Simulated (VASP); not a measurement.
# Au (Fm-3m) in VASP: notebook

Runs on Au. Level: r2SCAN. Tasks: relaxation of cell and atoms, single point.

Program: VASP 6.6.1. These are calculated values, not measurements. Logs are shortened: lines on timing, memory, paths and dates and some standing lists are left out, and cuts for length are marked.

## (1) The cell of the first run

The structure is cubic, space group Fm-3m (No. 225). The conventional cell has a = 4.070 Å, b = 4.070 Å, c = 4.070 Å, α = 90.00°, β = 90.00°, γ = 90.00°. Within 3.8 Å of Au (site symmetry m-3m) lie 12 Au at 2.88 Å.

## (2) Relaxation of cell and atoms, r2SCAN

POSCAR

```
Au
1.0
    0.0000000000      2.0350000000      2.0350000000
    2.0350000000      0.0000000000      2.0350000000
    2.0350000000      2.0350000000      0.0000000000
Au
1
Direct
    0.0000000000      0.0000000000      0.0000000000
```

INCAR.step1

```
SYSTEM = Au
PREC = Accurate ; ENCUT = 550
ISMEAR = 1 ; SIGMA = 0.1
LREAL = .False. ; LASPH = .True.
NELM = 120 ; GGA = PE
ALGO = Normal ; EDIFF = 1E-5
LWAVE = .True. ; LCHARG = .False.
GGA_COMPAT = .False. ; IBRION = 2
ISIF = 3 ; EDIFFG = -0.005
NELMIN = 4 ; NSW = 100
```

INCAR.step2

```
SYSTEM = Au
PREC = Accurate ; ENCUT = 550
EDIFF = 1E-7 ; ISMEAR = 1
SIGMA = 0.1 ; LREAL = .False.
LASPH = .True. ; NELM = 120
ALGO = Normal ; ISIF = 3
LWAVE = .False. ; LCHARG = .False.
METAGGA = R2SCAN ; LMIXTAU = .True.
IBRION = 2 ; NSW = 50
EDIFFG = -0.01 ; ISTART = 1
GGA_COMPAT = .False. ; NELMIN = 4
```

KPOINTS

```
regular mesh
0
Gamma
  9 9 9
  0 0 0
```

Potentials or basis: VASP PAW PBE potentials, release 64 (Au).

The run is started by

```sh
> cat potpaw_PBE.64/Au/POTCAR > POTCAR
> cp INCAR.step1 INCAR
> mpirun -np 1 vasp_std > vasp.out
> cp INCAR.step2 INCAR
> mpirun -np 1 vasp_std > vasp.out
```

OUTCAR:

```text
SYSTEM = Au
   PREC = Accurate
   ENCUT = 550
   EDIFF = 1E-7
   ISMEAR = 1
   LREAL = .False.
   LASPH = .True.
   NELM = 120
   ISIF = 3
   METAGGA = R2SCAN
   IBRION = 2
   NSW = 50
   EDIFFG = -0.01
   ISTART = 1
   NELMIN = 4

 ion  position               nearest neighbor table
   1  0.000  0.000  0.000-

  LATTYP: Found a face centered cubic cell.
 ALAT       =     4.0700000000

  Lattice vectors:

 A1 = (   0.0000000000,   2.0350000000,   2.0350000000)
 A2 = (   2.0350000000,   0.0000000000,   2.0350000000)
 A3 = (   2.0350000000,   2.0350000000,   0.0000000000)

Analysis of symmetry for initial positions (statically):
=====================================================================
 Subroutine PRICEL returns:
 Original cell was already a primitive cell.

 Routine SETGRP: Setting up the symmetry group for a
 face centered cubic supercell.

 Subroutine GETGRP returns: Found 48 space group operations
 (whereof 48 operations were pure point group operations)
 out of a pool of 48 trial point group operations.

The static configuration has the point symmetry O_h .

Analysis of symmetry for dynamics (positions and initial velocities):
=====================================================================
 Subroutine PRICEL returns:
 Original cell was already a primitive cell.

 Routine SETGRP: Setting up the symmetry group for a
 face centered cubic supercell.

 Subroutine GETGRP returns: Found 48 space group operations
 (whereof 48 operations were pure point group operations)
 out of a pool of 48 trial point group operations.

The dynamic configuration has the point symmetry O_h .

 Subroutine INISYM returns: Found 48 space group operations
 (whereof 48 operations are pure point group operations),
 and found     1 'primitive' translations

----------------------------------------------------------------------------------------

                                     Primitive cell

  volume of cell :      16.8548

  direct lattice vectors                    reciprocal lattice vectors
     0.000000000  2.035000000  2.035000000    -0.245700246  0.245700246  0.245700246
     2.035000000  0.000000000  2.035000000     0.245700246 -0.245700246  0.245700246
     2.035000000  2.035000000  0.000000000     0.245700246  0.245700246 -0.245700246

[... 95 lines left out ...]
   EFERMI =   0.00;   METHOD = LEGACY
   ISMEAR =     1;   SIGMA  =   0.10  broadening in eV -4-tet -1-fermi 0-gaus
   EFERMI_NEDOS =   21; number of points for ismear=-14 and -15
   IALGO  =     38    algorithm
   IMIX   =      4    mixing-type and parameters
     AMIX     =   0.40;   BMIX     =  1.00
     AMIX_MAG =   1.60;   BMIX_MAG =  1.00
  volume/ion in A,a.u.               =      16.85       113.74
  Fermi-wavevector in a.u.,A,eV,Ry     =   1.420032  2.683470 27.436005  2.016489
  Thomas-Fermi vector in A             =   2.540990
   LORBIT       =      0    0 simple, 1 ext, 2 COOP (PROOUT), +10 PAW based schemes
   METAGGA = R2SCAN    functional components
   LHFCALC =     F    Hartree Fock is set to
   AEXX    =    0.0000 exact exchange contribution
   IVDW    =     0    specifies the selected vdW correction
   LEPSILON=     F    determine dielectric tensor
   LRPA    =     F    only Hartree local field effects (RPA)
 conjugate gradient relaxation of ions
 non-spin polarized calculation
 Methfessel and Paxton  Order N= 1 SIGMA  =   0.10
  energy-cutoff  :      550.00
  volume of cell :       16.85
 maximum number of plane-waves:       531
 NGX is ok and might be reduce to    24

--------------------------------------- Ionic step        1  -------------------------------------------

 number of electron      10.9999999 magnetization

 Free energy of the ion-electron system (eV)
  ---------------------------------------------------
  ext. energy  EPLUGINS =         0.00000000
  ---------------------------------------------------
  free energy    TOTEN  =       -50.60622185 eV

  energy without entropy =      -50.60605205  energy(sigma->0) =      -50.60616525

------------------------ aborting loop because EDIFF is reached ----------------------------------------

  FORCE on cell =-STRESS in cart. coord.  units (eV):
  Direction    XX          YY          ZZ          XY          YZ          ZX
  --------------------------------------------------------------------------------------
  -------------------------------------------------------------------------------------
  Total        0.7515260      0.7515260      0.7515260      0.0000000      0.0000000     -0.0000000
  in kB       71.4383445     71.4383445     71.4383445      0.0000000      0.0000000     -0.0000000
  external PRESSURE =      71.4383445 kB  Pullay stress =       0.0000000 kB
[... 92 lines left out ...]
--------------------------------------- Ionic step        4  -------------------------------------------

 number of electron      11.0000001 magnetization

 Free energy of the ion-electron system (eV)
  ---------------------------------------------------
  ext. energy  EPLUGINS =         0.00000000
  ---------------------------------------------------
  free energy    TOTEN  =       -50.62092695 eV

  energy without entropy =      -50.62075725  energy(sigma->0) =      -50.62087038

 E-fermi :   9.0848     XC(G=0): -13.4225

 val. band max:        8.4898695026   @ k =   0.4444   0.3333   0.0000
 cond. band min:       9.1159648748   @ k =   0.4444   0.4444   0.0000
 fundamental gap:      0.6260953723
 Fermi energy:         9.0848130987

 k-point     1 :       0.0000    0.0000    0.0000
  band No.  band energies     occupation
      1      -0.9263      2.00000
      2       4.0618      2.00000
      3       4.0618      2.00000
      4       4.0618      2.00000
      5       5.5163      2.00000
      6       5.5163      2.00000
      7      24.1994      0.00000
      8      28.1202      0.00000
      9      28.1202      0.00000
[... 265 lines left out ...]
 k-point    24 :       0.4444    0.4444    0.0000
  band No.  band energies     occupation
      1       1.8392      2.00000
      2       2.1012      2.00000
      3       6.6082      2.00000
      4       6.8960      2.00000
      5       6.8960      2.00000
      6       9.1160      0.50004
      7      15.8666      0.00000
      8      19.5818      0.00000
      9      19.5818      0.00000

 [... further k-points ...]

------------------------ aborting loop because EDIFF is reached ----------------------------------------

  FORCE on cell =-STRESS in cart. coord.  units (eV):
  Direction    XX          YY          ZZ          XY          YZ          ZX
  --------------------------------------------------------------------------------------
  -------------------------------------------------------------------------------------
  Total        0.0037573      0.0037573      0.0037573     -0.0000000     -0.0000000      0.0000000
  in kB        0.3431193      0.3431193      0.3431193     -0.0000000     -0.0000000      0.0000000
  external PRESSURE =       0.3431193 kB  Pullay stress =       0.0000000 kB
[... 16 lines left out ...]
  FREE ENERGIE OF THE ION-ELECTRON SYSTEM (eV)
  ---------------------------------------------------
  free  energy   TOTEN  =       -50.6209269491 eV

  energy  without entropy=      -50.6207572498  energy(sigma->0) =      -50.62087038

 reached required accuracy - stopping structural energy minimisation
```

OUTCAR.step1:

```text
SYSTEM = Au
   PREC = Accurate
   ENCUT = 550
   ISMEAR = 1
   LREAL = .False.
   LASPH = .True.
   NELM = 120
   GGA = PE
   EDIFF = 1E-5
   IBRION = 2
[... 608 lines left out ...]
  -------------------------------------------------------------------------------------
  Total       -0.0034609     -0.0034609     -0.0034609     -0.0000000      0.0000000      0.0000000
  in kB       -0.3094056     -0.3094056     -0.3094056     -0.0000000      0.0000000      0.0000000
  external PRESSURE =      -0.3094056 kB  Pullay stress =       0.0000000 kB
[... 16 lines left out ...]
  FREE ENERGIE OF THE ION-ELECTRON SYSTEM (eV)
  ---------------------------------------------------
  free  energy   TOTEN  =        -3.2438536066 eV

  energy  without entropy=       -3.2436839766  energy(sigma->0) =       -3.24379706

 reached required accuracy - stopping structural energy minimisation
```

Wall time 88 s (1 thread of Intel Xeon (Emerald Rapids), shared host); peak memory 0.15 GiB.

Results:

| Item | Value |
| --- | --- |
| Free energy | -50.6209 eV |
| Relaxed volume | 17.54 Å³/atom |
| Relaxed cell | a = 2.917 Å, b = 2.917 Å, c = 2.917 Å, α = 60.00°, β = 60.00°, γ = 60.00° |
| Space group after relaxing (to 0.1 Å) | Fm-3m (No. 225) |
| Energy gained by relaxing | 14.7 meV/atom |
| Ionic steps | 4 |
| Pressure after relaxing | 0.0 GPa |
| Band gap on the k mesh | zero (an odd number of electrons rules out a gap without spin polarisation) |

The path:
```csv
step,energy change (eV),largest force (eV/Å),pressure (GPa),volume (Å³)
1,0.0000,0.0000,7.14,16.85
2,0.0206,0.0000,-8.64,18.76
3,-0.0147,0.0000,-0.10,17.56
4,-0.0147,0.0000,0.03,17.54
```

Final structure:
```
Au
1.0
     0.00000    2.06239    2.06239
     2.06239    0.00000    2.06239
     2.06239    2.06239    0.00000
Au
1
Cartesian
  0.0000 0.0000 0.0000
```

Caveat: the PAW data sets were made with another functional, which shifts forces and pressure a little; spin-orbit coupling is left out, which moves the levels of the heavy elements.

## (3) Single point, r2SCAN

This run uses another cell than the first one, of 17.52 Å³/atom.

POSCAR

```
Au
1.0
    0.0000000000      2.0612722354      2.0612722354
    2.0612722354      0.0000000000      2.0612722354
    2.0612722354      2.0612722354      0.0000000000
Au
1
Direct
    0.0000000000      0.0000000000      0.0000000000
```

INCAR.step1

```
SYSTEM = Au
  ALGO = Normal
  EDIFF = 1E-5
  ENCUT = 550
  GGA = PE
  GGA_COMPAT = .False.
  ISMEAR = 1
  LASPH = .True.
  LCHARG = .False.
  LREAL = .False.
  LWAVE = .True.
  NBANDS = 12
  NELM = 120
  PREC = Accurate
  SIGMA = 0.1
```

INCAR.step2

```
SYSTEM = Au
  ALGO = Normal
  EDIFF = 1E-6
  ENCUT = 550
  GGA_COMPAT = .False.
  ISIF = 2
  ISMEAR = 1
  ISTART = 1
  LASPH = .True.
  LCHARG = .False.
  LMIXTAU = .True.
  LREAL = .False.
  LWAVE = .False.
  METAGGA = R2SCAN
  NBANDS = 12
  NELM = 120
  PREC = Accurate
  SIGMA = 0.1
```

KPOINTS

```
k-points
0
Gamma
  9 9 9
  0 0 0
```

Potentials or basis: VASP PAW PBE potentials, release 64 (Au).

The run is started by

```sh
> cat potpaw_PBE.64/Au/POTCAR > POTCAR
> cp INCAR.step1 INCAR
> mpirun -np 1 vasp_std > vasp.out
> cp INCAR.step2 INCAR
> mpirun -np 1 vasp_std > vasp.out
```

OUTCAR:

```text
SYSTEM = Au
   EDIFF = 1E-6
   ENCUT = 550
   ISIF = 2
   ISMEAR = 1
   ISTART = 1
   LASPH = .True.
   LREAL = .False.
   METAGGA = R2SCAN
   NELM = 120
   PREC = Accurate

 ion  position               nearest neighbor table
   1  0.000  0.000  0.000-

  LATTYP: Found a face centered cubic cell.
 ALAT       =     4.1225444708

  Lattice vectors:

 A1 = (   0.0000000000,   2.0612722354,   2.0612722354)
 A2 = (   2.0612722354,   0.0000000000,   2.0612722354)
 A3 = (   2.0612722354,   2.0612722354,   0.0000000000)

Analysis of symmetry for initial positions (statically):
=====================================================================
 Subroutine PRICEL returns:
 Original cell was already a primitive cell.

 Routine SETGRP: Setting up the symmetry group for a
 face centered cubic supercell.

 Subroutine GETGRP returns: Found 48 space group operations
 (whereof 48 operations were pure point group operations)
 out of a pool of 48 trial point group operations.

The static configuration has the point symmetry O_h .

[... 166 lines left out ...]
  band No.  band energies     occupation
      1      -0.9175      2.00000
      2       4.0794      2.00000
      3       4.0794      2.00000
      4       4.0794      2.00000
      5       5.5382      2.00000
      6       5.5382      2.00000
      7      24.2241      0.00000
      8      28.1551      0.00000
      9      28.1551      0.00000
     10      28.1551      0.00000
     11      33.3411      0.00000
     12      37.5021      0.00000
[... 331 lines left out ...]
 k-point    24 :       0.4444    0.4444    0.0000
  band No.  band energies     occupation
      1       1.8505      2.00000
      2       2.1133      2.00000
      3       6.6332      2.00000
      4       6.9218      2.00000
      5       6.9218      2.00000
      6       9.1381      0.50002
      7      15.9059      0.00000
      8      19.6140      0.00000
      9      19.6140      0.00000
     10      26.5351      0.00000
     11      28.9567      0.00000
     12      37.6635      0.00000

 [... further k-points ...]

------------------------ aborting loop because EDIFF is reached ----------------------------------------

  FORCE on cell =-STRESS in cart. coord.  units (eV):
  Direction    XX          YY          ZZ          XY          YZ          ZX
  --------------------------------------------------------------------------------------
  -------------------------------------------------------------------------------------
  Total        0.0331282      0.0331282      0.0331282      0.0000000      0.0000000      0.0000000
  in kB        3.0302033      3.0302033      3.0302033      0.0000000      0.0000000      0.0000000
  external PRESSURE =       3.0302033 kB  Pullay stress =       0.0000000 kB

 VOLUME and BASIS-vectors are now :
 -----------------------------------------------------------------------------
  energy-cutoff  :      550.00
  volume of cell :       17.52
      direct lattice vectors                 reciprocal lattice vectors
     0.000000000  2.061272235  2.061272235    -0.242568639  0.242568639  0.242568639
     2.061272235  0.000000000  2.061272235     0.242568639 -0.242568639  0.242568639
     2.061272235  2.061272235  0.000000000     0.242568639  0.242568639 -0.242568639

 POSITION                                       TOTAL-FORCE (eV/Angst)
 -----------------------------------------------------------------------------------
      0.00000      0.00000      0.00000        -0.000000      0.000000      0.000000
 -----------------------------------------------------------------------------------
    total drift:                               -0.000000      0.000000     -0.000000

  FREE ENERGIE OF THE ION-ELECTRON SYSTEM (eV)
  ---------------------------------------------------
  free  energy   TOTEN  =       -50.6212164080 eV

  energy  without entropy=      -50.6210466778  energy(sigma->0) =      -50.62115983
```

OUTCAR.step1:

```text
SYSTEM = Au
   EDIFF = 1E-5
   ENCUT = 550
   GGA = PE
   ISMEAR = 1
   LASPH = .True.
[... 577 lines left out ...]
 -----------------------------------------------------------------------------------
      0.00000      0.00000      0.00000         0.000000     -0.000000     -0.000000
 -----------------------------------------------------------------------------------
    total drift:                               -0.000000     -0.000000     -0.000000

  FREE ENERGIE OF THE ION-ELECTRON SYSTEM (eV)
  ---------------------------------------------------
  free  energy   TOTEN  =        -3.2400645974 eV

  energy  without entropy=       -3.2398948122  energy(sigma->0) =       -3.24000800
```

OSZICAR.step1:

```text
N       E                     dE             d eps       ncg     rms          rms(c)
DAV:   1     0.519156289903E+02    0.51916E+02   -0.57374E+03   864   0.858E+02
DAV:   2    -0.283222529508E+01   -0.54748E+02   -0.52219E+02  1000   0.193E+02
DAV:   3    -0.349846004397E+01   -0.66623E+00   -0.66566E+00  1008   0.209E+01
DAV:   4    -0.350068252486E+01   -0.22225E-02   -0.22224E-02  1024   0.134E+00
DAV:   5    -0.350069924286E+01   -0.16718E-04   -0.16719E-04  1044   0.112E-01    0.859E+00
DAV:   6    -0.325946135870E+01    0.24124E+00   -0.65783E-01   892   0.652E+00    0.550E+00
DAV:   7    -0.324204208491E+01    0.17419E-01   -0.63477E-02   988   0.204E+00    0.266E+00
DAV:   8    -0.324007515594E+01    0.19669E-02   -0.15858E-03   944   0.337E-01    0.259E-01
DAV:   9    -0.324005889981E+01    0.16256E-04   -0.10569E-05  1004   0.288E-02    0.137E-02
DAV:  10    -0.324006459735E+01   -0.56975E-05   -0.27804E-06   620   0.165E-02
   1 F= -.32400646E+01 E0= -.32400080E+01  d E =-.169785E-03
```

It took 48 s on 1 thread of Intel Xeon (Emerald Rapids), shared host; peak memory 0.15 GiB.

Results:

```yaml
Free_energy: -50.6212 eV
Pressure: 0.3 GPa
Band_gap_on_the_k_mesh: zero (an odd number of electrons rules out a gap without spin polarisation)
```

Levels at points of the mesh, in eV from the Fermi level:
```
           k point  band 3  band 4  band 5  band 6  band 7  band 8  band 9  band 10
(0.00, 0.00, 0.00)   -5.03   -5.03   -3.57   -3.57   15.12   19.05   19.05    19.05
```

Caveat: the PAW data sets were made with another functional, which shifts forces and pressure a little; spin-orbit coupling is left out, which moves the levels of the heavy elements.

The gap in the log of VASP goes by the Fermi energy; the results here count the filled bands.